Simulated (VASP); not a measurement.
# Be (P1) in VASP: further runs, part 2 of 3

VASP 6.6.1. The steps go on from the part before.

### 3 Single point, PBE

Contents of INCAR:

```
PREC     = Accurate       # precision mode
ENCUT    = 520            # plane-wave cutoff, eV
EDIFF    = 1E-7           # SCF threshold, eV
ISMEAR   = -1             # smearing method
SIGMA    = 0.24           # smearing width, eV
LREAL    = Auto         
LASPH    = True           # aspherical terms in the spheres
NELM     = 80             # most SCF steps
ALGO     = Normal         # electronic algorithm
ISIF     = 2              # what is computed and relaxed
LWAVE    = False          # write WAVECAR
LCHARG   = True           # write CHGCAR
GGA      = PE             # functional
LELF     = True           # ELF
LVHAR    = True         
NBANDS   = 60             # bands
```

Contents of KPOINTS:

```
Automatic mesh
0
Gamma
  2 2 2
```

Contents of POSCAR:

```
Be
1.0
    6.9826430000      0.0000000000      0.0000000000
   -3.4913210000      6.0471460000      0.0000000000
    0.0000000000      0.0000000000      7.2945340000
Be
36
Direct
   -0.0425386850     -0.0527686945     -0.0087051483
    0.1125172438      0.2823480697      0.1950501567
   -0.0280265981     -0.0430781727      0.5369774135
   -0.0015980055      0.1695179842      0.7929087725
   -0.0096476210      0.3512235359      0.0137774394
    0.0811824265      0.5504414810      0.2782357310
    0.0149925178      0.3495202530      0.5126441250
    0.1485187247      0.6549535930      0.7451058560
    0.0001700043      0.6874151873      0.0010692938
    0.1942678590      0.8797538541      0.3044060114
   -0.0386296742      0.6452465345      0.5432972141
    0.1546334793      0.9680434374      0.7350846538
    0.2956970782     -0.0294022999     -0.0388098815
    0.4687399585      0.2030875391      0.2245379897
    0.4245618555     -0.0169666815      0.5069000981
    0.4683095783      0.1861870046      0.7272020392
    0.2973057160      0.3078146286     -0.0514220648
    0.4947311604      0.6076585550      0.2535048846
    0.3003073958      0.1790266020      0.5308221197
    0.2836909694      0.4308148009      0.6554771011
    0.3067289973      0.6887877356      0.0049352022
    0.4814278932      0.9294301808      0.1922672511
    0.3186946820      0.6806682028      0.4637307880
    0.4911583035      0.8273324309      0.7377441794
    0.7409929900      0.0435908113     -0.0310369381
    0.8113793356      0.2453719490      0.2555475100
    0.7218357887      0.0053909729      0.5530031116
    0.8059569287      0.3074508206      0.7372095325
    0.6802058194      0.3528275983      0.0075947278
    0.7677864765      0.5651095575      0.2430312889
    0.6756821136      0.3428063420      0.4865423891
    0.6639572232      0.5343181726      0.8004623736
    0.6682337067      0.6920123973      0.0096099353
    0.8275318064      0.9431556638      0.2836233267
    0.6427882727      0.7026455124      0.5213218555
    0.7764170452      0.8282088774      0.7763210097
```

Potentials or basis: VASP PAW PBE potentials, release 64 (Be).

Run with:

```console
> cat potpaw_PBE.64/Be/POTCAR > POTCAR
> mpirun -np 1 vasp_std > vasp.out
```

Run time: 8.6 min. Hardware: 1 thread of Intel Xeon 6975P-C (Granite Rapids), shared host; peak memory 0.41 GiB.

Results (log left out):

| Item | Value |
| --- | --- |
| Free energy | -121.1330 eV |
| Pressure | 5.8 GPa |
| Largest force | 4.082 eV/Å |
| Band gap on the k mesh | zero (bands 36 and 37 overlap by 0.71 eV) |

Forces on the atoms (eV/Å):
```
Be   2.404  2.432  1.283
Be   2.654 -1.143  2.722
Be  -0.376  0.404 -0.969
Be   0.611 -0.129 -2.194
Be  -0.973  2.183 -2.695
Be  -0.218 -0.303 -1.453
Be  -0.513 -0.643 -0.522
Be   1.246 -0.988  0.858
Be  -0.248 -1.415  0.018
Be  -1.904  0.143 -0.573
Be  -0.513  0.227 -0.882
Be  -0.857 -1.269  0.598
Be   1.102  1.009  1.447
Be  -1.442  0.797  1.169
Be  -0.743  1.720  0.001
Be   1.186  1.228  1.998
Be   1.048  0.292  0.293
Be  -1.261 -0.875 -0.124
Be  -1.138  1.107 -2.930
Be   1.288  1.636  1.752
Be   1.186 -1.687 -0.074
Be   1.200 -0.616  0.822
Be   0.713 -0.852  0.952
Be  -0.988 -0.735  0.200
Be  -1.883 -0.507  0.436
Be  -1.261 -0.796 -0.105
Be  -0.529  2.321 -0.082
Be   0.131  0.709  0.893
Be  -0.047 -0.923 -0.631
Be   0.606  0.445  0.970
Be  -0.671 -0.400  0.189
Be   0.489 -3.045 -2.675
Be  -1.129 -0.301  1.918
Be  -0.368 -1.185 -0.752
Be   0.726 -1.727 -0.321
Be   0.471  2.885 -1.536
```

Stress tensor (GPa, compression positive):
```
 9.61  1.49  5.01
 1.49  7.91 -1.56
 5.01 -1.56 -0.20
```

Levels at points of the mesh, in eV from the Fermi level:
```tsv
k point	band 34	band 35	band 36	band 37	band 38	band 39
(0.00, 0.00, 0.00)	-0.13	-0.06	0.04	0.10	0.38	0.44
(0.50, 0.00, 0.00)	-0.42	-0.25	0.06	0.21	0.59	0.79
(0.00, 0.50, 0.00)	-0.76	-0.40	0.10	0.19	0.57	0.68
(0.50, 0.50, 0.00)	-0.77	-0.49	-0.14	0.24	0.57	0.87
(0.00, 0.00, 0.50)	-1.09	-0.81	-0.71	-0.61	-0.11	0.41
(0.50, 0.00, 0.50)	-0.63	-0.39	-0.30	0.28	0.71	0.96
(0.00, 0.50, 0.50)	-0.86	-0.70	-0.37	0.07	0.81	0.82
(0.50, 0.50, 0.50)	-1.02	-0.80	-0.42	0.24	0.64	0.95
```

Caveat: the k points lie up to 0.52 Å⁻¹ apart, too coarse for converged energies and pressures of a metal; forces of over 1 eV/Å act on the atoms, so gaps and moduli don't describe the material at rest.

### 4 Single point, PBE

Contents of INCAR:

```
SYSTEM = Be
PREC = Accurate ; ENCUT = 520
EDIFF = 1E-7 ; ISMEAR = -1
SIGMA = 0.24 ; LREAL = Auto
LASPH = .True. ; NELM = 100
ALGO = Normal ; ISIF = 2
LWAVE = .False. ; LCHARG = .False.
GGA = PE ; NBANDS = 60
```

Contents of KPOINTS:

```
regular mesh
0
Gamma
  2 2 2
  0 0 0
```

Contents of POSCAR:

```
Be
1.0
    6.9826430000      0.0000000000      0.0000000000
   -3.4913210000      6.0471460000      0.0000000000
    0.0000000000      0.0000000000      7.2945340000
Be
36
Direct
    0.0489488996      0.0329080859      0.0202343289
    0.1276821133      0.2386084278      0.2139821406
   -0.0483940114     -0.0755066936      0.5002238663
    0.0112095246      0.1500211835      0.7112448856
   -0.0063113138      0.3810392539     -0.0127903989
    0.0628970112      0.5609588391      0.2289796716
    0.0266033158      0.4154191085      0.4924783406
    0.1691833495      0.6376231035      0.7323017481
   -0.0377498324      0.6859599553     -0.0102542534
    0.1993219402      0.9193923877      0.3742802487
   -0.0733765162      0.6505382870      0.5199098393
    0.0845396759      0.9078828260      0.7575809503
    0.3044993090     -0.0408126412     -0.0369043451
    0.4133285878      0.2349042011      0.2775639952
    0.4658589400      0.0326600350      0.5097104215
    0.5357997871      0.1930497461      0.7197992360
    0.3157512371      0.2551120810      0.0065391429
    0.4271186034      0.5023361434      0.2385758981
    0.2322131417      0.1816394048      0.5310688798
    0.3062830362      0.4406541532      0.7025945729
    0.2981494907      0.6754095238      0.0339843505
    0.5126168596      0.9237250101      0.2287054937
    0.3008546136      0.6934510925      0.4709142489
    0.4850279889      0.7848826537      0.7454348695
    0.7140231334      0.0310394358     -0.0295975041
    0.8027416638      0.2266358378      0.2597424318
    0.7669107526      0.0783840840      0.5673563246
    0.8677388034      0.3673137708      0.7389094355
    0.7015966325      0.3777649820     -0.0114195095
    0.7561919877      0.5686153435      0.2875166529
    0.6732493381      0.3284028532      0.4758631600
    0.6089322647      0.4894871068      0.7731268372
    0.7094895548      0.7343960275      0.0422919408
    0.8179952780      0.9127115502      0.2600303186
    0.6210429686      0.6664300812      0.4604817799
    0.7980337634      0.8369568057      0.7195524759
```

Potentials or basis: VASP PAW PBE potentials, release 64 (Be).

Run with:

```console
> cat potpaw_PBE.64/Be/POTCAR > POTCAR
> mpirun -np 1 vasp_std > vasp.out
```

OUTCAR:

```text
SYSTEM = Be
   PREC = Accurate
   ENCUT = 520
   EDIFF = 1E-7
   ISMEAR = -1
   LREAL = Auto
   LASPH = .True.
   NELM = 100
   ISIF = 2
   GGA = PE

 ion  position               nearest neighbor table
   1  0.049  0.033  0.020-  17 1.73   2 1.89  13 2.13  12 2.17   9 2.20  34 2.24  33 2.25  25 2.36

   2  0.128  0.239  0.214-   1 1.89  17 1.97  18 1.99  14 2.06  34 2.25  26 2.25   5 2.35
   3  0.952  0.924  0.500-  11 1.84  36 1.85  19 1.90  34 1.97  10 1.97   4 2.09  27 2.11  35 2.12
                            12 2.12
   4  0.011  0.150  0.711-  27 1.85  36 1.93  19 1.95  12 2.03  20 2.05   3 2.09  28 2.21
   5  0.994  0.381  0.987-  28 1.99  29 2.03   6 2.08  21 2.12  25 2.24   9 2.25  26 2.34   2 2.35
[... 41 lines left out ...]
  35  0.621  0.666  0.460-  30 1.90  18 2.05   3 2.12  34 2.15  11 2.23  36 2.25  23 2.34
  36  0.798  0.837  0.720-  12 1.83   3 1.85   4 1.93  24 2.04  27 2.12  32 2.14  35 2.25

  LATTYP: Found a hexagonal cell.
 ALAT       =     6.9826430000
 C/A-ratio  =     1.0446666112

  Lattice vectors:

 A1 = (   6.9826430000,   0.0000000000,   0.0000000000)
 A2 = (  -3.4913210000,   6.0471460000,   0.0000000000)
 A3 = (   0.0000000000,   0.0000000000,   7.2945340000)

Analysis of symmetry for initial positions (statically):
=====================================================================
 Subroutine PRICEL returns:
 Original cell was already a primitive cell.

 Routine SETGRP: Setting up the symmetry group for a
 hexagonal supercell.

 Subroutine GETGRP returns: Found  1 space group operations
 (whereof  1 operations were pure point group operations)
 out of a pool of 24 trial point group operations.

The static configuration has the point symmetry C_1 .

Analysis of symmetry for dynamics (positions and initial velocities):
=====================================================================
 Subroutine PRICEL returns:
 Original cell was already a primitive cell.

 Routine SETGRP: Setting up the symmetry group for a
 hexagonal supercell.

 Subroutine GETGRP returns: Found  1 space group operations
 (whereof  1 operations were pure point group operations)
 out of a pool of 24 trial point group operations.

The dynamic configuration has the point symmetry C_1 .

 Subroutine INISYM returns: Found  1 space group operations
 (whereof  1 operations are pure point group operations),
 and found     1 'primitive' translations

----------------------------------------------------------------------------------------

                                     Primitive cell

  volume of cell :     308.0121

  direct lattice vectors                    reciprocal lattice vectors
     6.982643000  0.000000000  0.000000000     0.143212248  0.082683621  0.000000000
    -3.491321000  6.047146000  0.000000000     0.000000000  0.165367266  0.000000000
     0.000000000  0.000000000  7.294534000     0.000000000  0.000000000  0.137088949

  length of vectors
     6.982643000  6.982642556  7.294534000     0.165367255  0.165367266  0.137088949

  position of ions in fractional coordinates (direct lattice)
     0.048948900  0.032908086  0.020234329
     0.127682113  0.238608428  0.213982141
     0.951605989  0.924493306  0.500223866
     0.011209525  0.150021184  0.711244886
     0.993688686  0.381039254  0.987209601
[... 102 lines left out ...]
  0.500000  0.500000  0.000000      1.000000
  0.000000  0.000000  0.500000      1.000000
  0.500000  0.000000  0.500000      1.000000
  0.000000  0.500000  0.500000      1.000000
  0.500000  0.500000  0.500000      1.000000
   k-points           NKPTS =      8   k-points in BZ     NKDIM =      8   number of bands    NBANDS=     60
   number of dos      NEDOS =    301   number of ions     NIONS =     36
   total plane-waves  NPLWV = 157464
   dimension x,y,z NGX =    54 NGY =   54 NGZ =   54
   dimension x,y,z NGXF=   108 NGYF=  108 NGZF=  108
   ions per type =              36
   NGX,Y,Z   is equivalent  to a cutoff of  12.86, 12.86, 12.31 a.u.
   NGXF,Y,Z  is equivalent  to a cutoff of  25.71, 25.71, 24.61 a.u.
 SYSTEM =  Be
   PREC   = accura    normal or accurate (medium, high low for compatibility)
   ISTART =      0    job   : 0-new  1-cont  2-samecut
   ICHARG =      2    charge: 1-file 2-atom 10-const
   ISPIN  =      1    spin polarized calculation?
   LNONCOLLINEAR =      F non collinear calculations
   LSORBIT =      F    spin-orbit coupling
   LASPH  =      T    aspherical Exc in radial PAW
   ENCUT  =  520.0 eV  38.22 Ry    6.18 a.u.  12.98 12.98 13.56*2*pi/ulx,y,z
   NELM   =    100;   NELMIN=  2; NELMDL= -5     # of ELM steps
   EDIFF  = 0.1E-06   stopping-criterion for ELM
   LREAL  =      T    real-space projection
   EDIFFG = 0.1E-05   stopping-criterion for IOM
   NSW    =      0    number of steps for IOM
   IBRION =     -1    ionic relax: 0-MD 1-quasi-New 2-CG
   NFREE  =      0    steps in history (QN), initial steepest desc. (CG)
   ISIF   =      2    stress and relaxation
   ISYM   =      2    0-nonsym 1-usesym 2-fastsym
   POTIM  = 0.5000    time-step for ionic-motion
   TEBEG  =    0.0;   TEEND  =   0.0 temperature during run
   PSTRESS=    0.0 pullay stress
   NELECT =      72.0000    total number of electrons
   NUPDOWN=      -1.0000    fix difference up-down
   EMIN   =  10.00;   EMAX   =-10.00  energy-range for DOS
   EFERMI =   0.00;   METHOD = LEGACY
   ISMEAR =    -1;   SIGMA  =   0.24  broadening in eV -4-tet -1-fermi 0-gaus
   EFERMI_NEDOS =   21; number of points for ismear=-14 and -15
   IALGO  =     38    algorithm
   IMIX   =      4    mixing-type and parameters
     AMIX     =   0.40;   BMIX     =  1.00
     AMIX_MAG =   1.60;   BMIX_MAG =  1.00
  volume/ion in A,a.u.               =       8.56        57.74
  Fermi-wavevector in a.u.,A,eV,Ry     =   1.008470  1.905732 13.837289  1.017012
  Thomas-Fermi vector in A             =   2.141339
   LORBIT       =      0    0 simple, 1 ext, 2 COOP (PROOUT), +10 PAW based schemes
   GGA     = PE    functional components
   LHFCALC =     F    Hartree Fock is set to
   AEXX    =    0.0000 exact exchange contribution
   IVDW    =     0    specifies the selected vdW correction
   LEPSILON=     F    determine dielectric tensor
   LRPA    =     F    only Hartree local field effects (RPA)
 non-spin polarized calculation
  energy-cutoff  :      520.00
  volume of cell :      308.01
 maximum number of plane-waves:      8320
 NGX is ok and might be reduce to    54

 number of electron      72.0000000 magnetization

 Free energy of the ion-electron system (eV)
  ---------------------------------------------------
  ext. energy  EPLUGINS =         0.00000000
  ---------------------------------------------------
  free energy    TOTEN  =      -119.12391241 eV

  energy without entropy =     -117.79579386  energy(sigma->0) =     -118.45985313

 E-fermi :   5.9488     XC(G=0): -10.2700

 val. band max:        5.9192181083   @ k =   0.0000   0.0000   0.5000
 cond. band min:       6.0123133500   @ k =   0.0000   0.5000   0.5000
 fundamental gap:      0.0930952416
 Fermi energy:         5.9488000918

 k-point     1 :       0.0000    0.0000    0.0000
  band No.  band energies     occupation
      1      -4.6189      2.00000
      2      -2.6145      2.00000
      3      -2.4802      2.00000
      4      -2.0785      2.00000
      5      -1.7421      2.00000
      6      -1.6323      2.00000
[... 397 lines left out ...]
     47       8.5949      0.00003
     48       8.6433      0.00003
 [bands above 48 left out]

------------------------ aborting loop because EDIFF is reached ----------------------------------------

  FORCE on cell =-STRESS in cart. coord.  units (eV):
  Direction    XX          YY          ZZ          XY          YZ          ZX
  --------------------------------------------------------------------------------------
  -------------------------------------------------------------------------------------
  Total       22.6239418     30.3402400     -5.9824486     17.9541556      5.8093629      4.4462247
  in kB      117.6822629    157.8198943    -31.1187191     93.3915797     30.2183843     23.1277902
  external PRESSURE =      81.4611461 kB  Pullay stress =       0.0000000 kB

 VOLUME and BASIS-vectors are now :
 -----------------------------------------------------------------------------
  energy-cutoff  :      520.00
  volume of cell :      308.01
      direct lattice vectors                 reciprocal lattice vectors
     6.982643000  0.000000000  0.000000000     0.143212248  0.082683621  0.000000000
    -3.491321000  6.047146000  0.000000000     0.000000000  0.165367266  0.000000000
     0.000000000  0.000000000  7.294534000     0.000000000  0.000000000  0.137088949

 POSITION                                       TOTAL-FORCE (eV/Angst)
 -----------------------------------------------------------------------------------
      0.22690      0.19900      0.14760        -2.626758     -3.880360     -1.337265
      0.05850      1.44290      1.56090        -1.370304      0.529219      2.006720
      3.41702      5.59055      3.64890        -1.166560      1.051800     -0.147438
     -0.44550      0.90720      5.18820         0.193808      1.692698      1.916874
      5.60824      2.30420      7.20123         1.688560     -0.493366      0.189369
     -1.51930      3.39220      1.67030         0.359982     -0.046071      1.035576
[... 28 lines left out ...]
      2.00980      4.03000      3.35900        -0.734162      0.430898      2.359769
      2.65030      5.06120      5.24880        -2.177897     -1.210179      1.817088
 -----------------------------------------------------------------------------------
    total drift:                               -0.002115      0.000492      0.000442

  FREE ENERGIE OF THE ION-ELECTRON SYSTEM (eV)
  ---------------------------------------------------
  free  energy   TOTEN  =      -119.1239124107 eV

  energy  without entropy=     -117.7957938554  energy(sigma->0) =     -118.45985313
```

Run time: 11 min. Hardware: 1 thread of Intel Xeon 6975P-C (Granite Rapids), shared host; peak memory 0.39 GiB.

Results:

- Free energy: -119.1239 eV
- Pressure: 8.1 GPa
- Largest force: 4.873 eV/Å
- Band gap on the k mesh: zero (bands 36 and 37 overlap by 0.53 eV)

Forces in eV/Å, atoms in the order of the input:
```
Be  -2.627 -3.880 -1.337
Be  -1.370  0.529  2.007
Be  -1.167  1.052 -0.147
Be   0.194  1.693  1.917
Be   1.689 -0.493  0.189
Be   0.360 -0.046  1.036
Be   0.443 -1.815  0.268
Be  -1.418  0.255  0.924
Be   1.595 -0.054 -0.524
Be  -0.616 -1.376 -1.447
Be   1.452 -0.950  1.612
Be   2.403  0.577 -0.656
Be   1.268  0.288  0.429
Be   2.084 -1.209 -0.222
Be  -0.499 -2.167 -1.681
Be  -1.076 -1.152  2.610
Be   2.129  3.790 -1.682
Be  -1.135  2.685 -0.257
Be   2.246  1.462 -0.800
Be  -0.741  1.040  0.064
Be   1.373 -0.419 -1.240
Be  -1.250 -0.910  0.495
Be   1.202  0.571 -0.576
Be   0.581  0.866 -0.034
Be  -0.484  0.443 -0.094
Be  -0.209 -0.151 -0.411
Be  -1.708 -0.846 -1.491
Be  -0.931  0.205 -0.168
Be  -0.979 -1.807  0.994
Be   0.718 -0.128 -2.520
Be   0.306  1.433  1.034
Be   0.258  2.013 -0.070
Be  -0.992 -1.547 -1.830
Be  -0.188  0.826 -0.564
Be  -0.734  0.431  2.360
Be  -2.178 -1.210  1.817
```

Stress tensor (GPa, compression positive):
```
11.77  9.34  2.31
 9.34 15.78  3.02
 2.31  3.02 -3.11
```

Caveat: the k points lie up to 0.52 Å⁻¹ apart, too coarse for converged energies and pressures of a metal; forces of over 1 eV/Å act on the atoms, so gaps and moduli don't describe the material at rest.

[end of part 2 of 3]

The gap in the log of VASP goes by the Fermi energy; the results here count the filled bands.